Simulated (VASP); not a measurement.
# Co (P6_3/mmc) in VASP: notebook

Runs on Co. Level: PBE. Tasks: single point.

All numbers are computed with VASP 6.6.1; they aren't measurements. Logs are shortened: lines on timing, memory, paths and dates and some standing lists are left out, and cuts for length are marked.

### Step 1. The cell of the first run

Symmetry: P6_3/mmc, No. 194, hexagonal system. Conventional cell: a = 2.505 Å, b = 2.505 Å, c = 4.089 Å, α = 90.00°, β = 90.00°, γ = 120.00°. Within 3.3 Å of Co (site symmetry -6m2) lie 12 Co at 2.50 to 2.51 Å.

### Step 2. Single point, PBE, collinear spin, ferromagnetic start

INCAR

```
PREC = Accurate
ENCUT = 520
EDIFF = 1E-6
ISMEAR = -1
SIGMA = 0.05
LREAL = F
LASPH = T
NELM = 150
ALGO = Normal
ISIF = 2
LWAVE = F
LCHARG = F
ISPIN = 2
MAGMOM = 2 2
LORBIT = 11
LMAXMIX = 4
GGA = PE
NBANDS = 20
```

KPOINTS

```
Automatic mesh
0
Gamma
  21 21 11
```

POSCAR

```
Co
1.0
    2.5054000000      0.0000000000      0.0000000000
   -1.2527000000      2.1697400466      0.0000000000
    0.0000000000      0.0000000000      4.0893000000
Co
2
Direct
    0.3333333333      0.6666666667      0.2500000000
    0.6666666667      0.3333333333      0.7500000000
```

Potentials or basis: VASP PAW PBE potentials, release 64 (Co).

The run is started by

```
$ cat potpaw_PBE.64/Co/POTCAR > POTCAR
$ mpirun -np 1 vasp_std > vasp.out
```

OUTCAR:

```text
PREC = Accurate
   ENCUT = 520
   EDIFF = 1E-6
   ISMEAR = -1
   LREAL = F
   LASPH = T
   NELM = 150
   ISIF = 2
   ISPIN = 2
   LORBIT = 11
   GGA = PE

 ion  position               nearest neighbor table
   1  0.333  0.667  0.250-   2 2.50   2 2.50   2 2.50   2 2.50   2 2.50   2 2.50
   2  0.667  0.333  0.750-   1 2.50   1 2.50   1 2.50   1 2.50   1 2.50   1 2.50

  LATTYP: Found a hexagonal cell.
 ALAT       =     2.5054000000
 C/A-ratio  =     1.6321944600

  Lattice vectors:

 A1 = (   2.5054000000,   0.0000000000,   0.0000000000)
 A2 = (  -1.2527000000,   2.1697400466,   0.0000000000)
 A3 = (   0.0000000000,   0.0000000000,   4.0893000000)

Analysis of symmetry for initial positions (statically):
=====================================================================
 Subroutine PRICEL returns:
 Original cell was already a primitive cell.

 Routine SETGRP: Setting up the symmetry group for a
 hexagonal supercell.

 Subroutine GETGRP returns: Found 24 space group operations
 (whereof 12 operations were pure point group operations)
 out of a pool of 24 trial point group operations.

The static configuration has the point symmetry D_3d.
 The point group associated with its full space group is D_6h.

Analysis of symmetry for dynamics (positions and initial velocities):
=====================================================================
 Subroutine PRICEL returns:
 Original cell was already a primitive cell.

 Routine SETGRP: Setting up the symmetry group for a
 hexagonal supercell.

 Subroutine GETGRP returns: Found 24 space group operations
 (whereof 12 operations were pure point group operations)
 out of a pool of 24 trial point group operations.

The dynamic configuration has the point symmetry D_3d.
 The point group associated with its full space group is D_6h.

Analysis of structural, dynamic, and magnetic symmetry:
=====================================================================
 Subroutine PRICEL returns:
 Original cell was already a primitive cell.

 Routine SETGRP: Setting up the symmetry group for a
 hexagonal supercell.

 Subroutine GETGRP returns: Found 24 space group operations
 (whereof 12 operations were pure point group operations)
 out of a pool of 24 trial point group operations.

The overall configuration has the point symmetry D_3d.
 The point group associated with its full space group is D_6h.

 Subroutine INISYM returns: Found 24 space group operations
 (whereof 12 operations are pure point group operations),
[... 115 lines left out ...]
     AMIX     =   0.40;   BMIX     =  1.00
     AMIX_MAG =   1.60;   BMIX_MAG =  1.00
  volume/ion in A,a.u.               =      11.11        75.01
  Fermi-wavevector in a.u.,A,eV,Ry     =   1.525882  2.883500 31.678680  2.328317
  Thomas-Fermi vector in A             =   2.633992
   LORBIT       =     11    0 simple, 1 ext, 2 COOP (PROOUT), +10 PAW based schemes
   GGA     = PE    functional components
   LHFCALC =     F    Hartree Fock is set to
   AEXX    =    0.0000 exact exchange contribution
   IVDW    =     0    specifies the selected vdW correction
   LEPSILON=     F    determine dielectric tensor
   LRPA    =     F    only Hartree local field effects (RPA)
 spin polarized calculation
  energy-cutoff  :      520.00
  volume of cell :       22.23
 maximum number of plane-waves:       615
 NGX is ok and might be reduce to    20

 number of electron      18.0000005 magnetization       3.2463109

 Free energy of the ion-electron system (eV)
  ---------------------------------------------------
  ext. energy  EPLUGINS =         0.00000000
  ---------------------------------------------------
  free energy    TOTEN  =       -14.06565562 eV

  energy without entropy =      -14.04927481  energy(sigma->0) =      -14.05746522

 E-fermi :   9.9177     XC(G=0): -13.2628

 val. band max:        9.9145166520   @ k =   0.1905   0.1429   0.1818
 cond. band min:       9.9189718529   @ k =   0.2381   0.0476   0.0000
 fundamental gap:      0.0044552009
 Fermi energy:         9.9177427590

 spin component 1

 k-point     1 :       0.0000    0.0000    0.0000
  band No.  band energies     occupation
      1       1.1528      1.00000
      2       4.8908      1.00000
      3       7.2942      1.00000
      4       7.3637      1.00000
      5       7.3637      1.00000
      6       7.6524      1.00000
[... 541 lines left out ...]
     19      34.6111      0.00000
     20      35.5568      0.00000

 [... further k-points ...]

 spin component 2

 k-point     1 :       0.0000    0.0000    0.0000
  band No.  band energies     occupation
      1       1.1411      1.00000
      2       5.8294      1.00000
      3       8.9260      1.00000
      4       9.0120      1.00000
      5       9.0120      1.00000
      6       9.3522      0.99999
[... 541 lines left out ...]
     19      34.8275      0.00000
     20      35.9666      0.00000

 [... further k-points ...]

------------------------ aborting loop because EDIFF is reached ----------------------------------------

  FORCE on cell =-STRESS in cart. coord.  units (eV):
  Direction    XX          YY          ZZ          XY          YZ          ZX
  --------------------------------------------------------------------------------------
  -------------------------------------------------------------------------------------
  Total       -0.6145542     -0.6145542     -0.9782381      0.0000000      0.0000000      0.0000000
  in kB      -44.2931966    -44.2931966    -70.5052410      0.0000000      0.0000000      0.0000000
  external PRESSURE =     -53.0305447 kB  Pullay stress =       0.0000000 kB

 VOLUME and BASIS-vectors are now :
 -----------------------------------------------------------------------------
  energy-cutoff  :      520.00
  volume of cell :       22.23
      direct lattice vectors                 reciprocal lattice vectors
     2.505400000  0.000000000  0.000000000     0.399137862  0.230442352  0.000000000
    -1.252700000  2.169740047  0.000000000     0.000000000  0.460884704  0.000000000
     0.000000000  0.000000000  4.089300000     0.000000000  0.000000000  0.244540630

 POSITION                                       TOTAL-FORCE (eV/Angst)
 -----------------------------------------------------------------------------------
     -0.00000      1.44649      1.02232         0.000000     -0.000000      0.000000
      1.25270      0.72325      3.06697        -0.000000      0.000000      0.000000
 -----------------------------------------------------------------------------------
    total drift:                                0.000000      0.000000     -0.000000

  FREE ENERGIE OF THE ION-ELECTRON SYSTEM (eV)
  ---------------------------------------------------
  free  energy   TOTEN  =       -14.0656556248 eV

  energy  without entropy=      -14.0492748062  energy(sigma->0) =      -14.05746522

 total charge

# of ion       s       p       d       tot
------------------------------------------
    1        0.479   0.501   7.247   8.226
    2        0.479   0.501   7.247   8.226
--------------------------------------------------
tot          0.957   1.002  14.494  16.453

 magnetization (x)

# of ion       s       p       d       tot
------------------------------------------
    1       -0.015  -0.054   1.716   1.648
    2       -0.015  -0.054   1.716   1.648
--------------------------------------------------
tot         -0.029  -0.107   3.433   3.296
```

stdout:

```text
POSCAR found type information on POSCAR Co
 POSCAR found :  1 types and       2 ions
 scaLAPACK will be used
 LDA part: xc-table for (Slater+PW92), standard interpolation
 POSCAR, INCAR and KPOINTS ok, starting setup
 FFT: planning ... GRIDC
 FFT: planning ... GRID_SOFT
 FFT: planning ... GRID
 WAVECAR not read
 entering main loop
```

Wall time 3.7 min (1 thread of Intel Xeon Platinum 8259CL at 2.50GHz (Skylake/Cascade Lake), shared host); peak memory 0.28 GiB.

What came out:

| Quantity | Value |
| --- | --- |
| Free energy | -14.0657 eV |
| Pressure | -5.3 GPa |
| Net moment | 3.25 μB per cell |
| Site moments | Co +1.65 μB |
| Valence electrons inside the program's atomic spheres | Co 8.23 |

Caveat: the cell stands under tension.

### Step 3. Single point, PBE, collinear spin, ferromagnetic start (z stretched by +1 %, then relaxed in part)

INCAR

```
SYSTEM = Co
PREC = Accurate ; ENCUT = 520
EDIFF = 1E-6 ; ISMEAR = -1
SIGMA = 0.05 ; LREAL = .FALSE.
LASPH = .TRUE. ; NELM = 150
ALGO = Normal ; ISIF = 2
LWAVE = .FALSE. ; LCHARG = .FALSE.
ISPIN = 2 ; MAGMOM = 2 2
LORBIT = 11 ; LMAXMIX = 4
GGA = PE ; NBANDS = 20
```

KPOINTS

```
Automatic mesh
0
G
  21 21 11
  0 0 0
```

Edit POSCAR of step 2 so:

```diff
@@ -4,3 +4,3 @@
    -1.2527000000      2.1697400466      0.0000000000
-    0.0000000000      0.0000000000      4.0893000000
+    0.0000000000      0.0000000000      4.1301930000
 Co
```

Potentials or basis: VASP PAW PBE potentials, release 64 (Co).

The run is started by

```
$ cat potpaw_PBE.64/Co/POTCAR > POTCAR
$ mpirun -np 1 vasp_std > vasp.out
```

Run time: 5.5 min. Hardware: 1 thread of AMD EPYC (Zen 3), shared host; peak memory 0.26 GiB.

It converged, with:

```yaml
Free_energy: -14.0537 eV
Pressure: -7.0 GPa
Net_moment: 3.27 μB per cell
Site_moments: Co +1.66 μB
Valence_electrons_inside_the_program's_atomic_spheres: Co 8.21
```

Stress tensor (GPa, compression positive):
```
 -5.31   0.00   0.00
  0.00  -5.31   0.00
  0.00   0.00 -10.30
```

Levels at points of the mesh, in eV from the Fermi level:
Spin up:
```
           k point  band 8  band 9  band 10  band 11  band 12  band 13  band 14  band 15
(0.00, 0.00, 0.00)   -1.89   -1.89    -0.91    -0.91    -0.26     5.77    21.93    24.33
```
Spin down:
```
           k point  band 3  band 4  band 5  band 6  band 7  band 8  band 9  band 10  band 11  band 12
(0.00, 0.00, 0.00)   -1.04   -0.89   -0.89   -0.57   -0.57   -0.34   -0.07    -0.07     1.02     1.02
```

Caveat: the cell differs from its parent crystal (z stretched by +1 %, then relaxed in part); the cell stands under tension.

### Step 4. Single point, PBE, collinear spin, ferromagnetic start (11.34 Å³/atom)

This run uses another cell than the first one, of 11.34 Å³/atom.

INCAR

```
PREC = Accurate
ENCUT = 520
EDIFF = 1E-7
ISMEAR = -1
SIGMA = 0.05
LREAL = False
LASPH = True
NELM = 150
ALGO = Normal
ISIF = 2
LWAVE = False
LCHARG = False
ISPIN = 2
MAGMOM = 2 2
LORBIT = 11
LMAXMIX = 4
GGA = PE
NBANDS = 20
```

KPOINTS

```
regular mesh
0
Gamma
  21 21 11
```

POSCAR

```
Co
1.0
    2.5219925365      0.0000000000      0.0000000000
   -1.2609962682      2.1841096048      0.0000000000
    0.0000000000      0.0000000000      4.1163822462
Co
2
Direct
    0.3333333333      0.6666666667      0.2500000000
    0.6666666667      0.3333333333      0.7500000000
```

The run is started by

```
$ cat potpaw_PBE.64/Co/POTCAR > POTCAR
$ mpirun -np 1 vasp_std > vasp.out
```

Run time: 5 min. Hardware: 1 thread of AMD EPYC (Zen 3), shared host; peak memory 0.26 GiB.

It converged, with:

* Free energy: -14.0463 eV
* Pressure: -8.7 GPa
* Net moment: 3.29 μB per cell
* Site moments: Co +1.67 μB
* Valence electrons inside the program's atomic spheres: Co 8.19

Stress tensor (GPa, compression positive):
```
 -7.86   0.00   0.00
  0.00  -7.86   0.00
  0.00   0.00 -10.30
```

Levels at points of the mesh, in eV from the Fermi level:
Spin up:
| k point | band 8 | band 9 | band 10 | band 11 | band 12 | band 13 | band 14 | band 15 |
| --- | --- | --- | --- | --- | --- | --- | --- | --- |
| (0.00, 0.00, 0.00) | -1.91 | -1.91 | -0.92 | -0.92 | -0.14 | 5.83 | 21.72 | 23.94 |
Spin down:
```tsv
k point	band 3	band 4	band 5	band 6	band 7	band 8	band 9	band 10	band 11	band 12
(0.00, 0.00, 0.00)	-0.95	-0.87	-0.87	-0.54	-0.54	-0.22	-0.09	-0.09	1.01	1.01
```

Caveat: the cell stands under tension.

### Step 5. Overview

```tsv
cell	gap on the mesh (eV)	pressure (GPa)	moment (μB)
a = 2.505, b = 2.505, c = 4.089 Å, angles 90.0, 90.0, 120.0°, 2 atoms	none	-5.3	3.25
a = 2.505, b = 2.505, c = 4.130 Å, angles 90.0, 90.0, 120.0°, 2 atoms	none	-7.0	3.27
a = 2.522, b = 2.522, c = 4.116 Å, angles 90.0, 90.0, 120.0°, 2 atoms	none	-8.7	3.29
```

Alike in all rows: task single point; level PBE; potentials or basis VASP PAW PBE potentials, release 64 (Co); spin collinear, ferromagnetic start; k mesh 21 × 21 × 11; cutoff (eV) 520; smearing fermi-dirac 0.05 eV.

Caveats: the cell stands under tension.

Absolute energies hang on the potentials; compare differences alone.
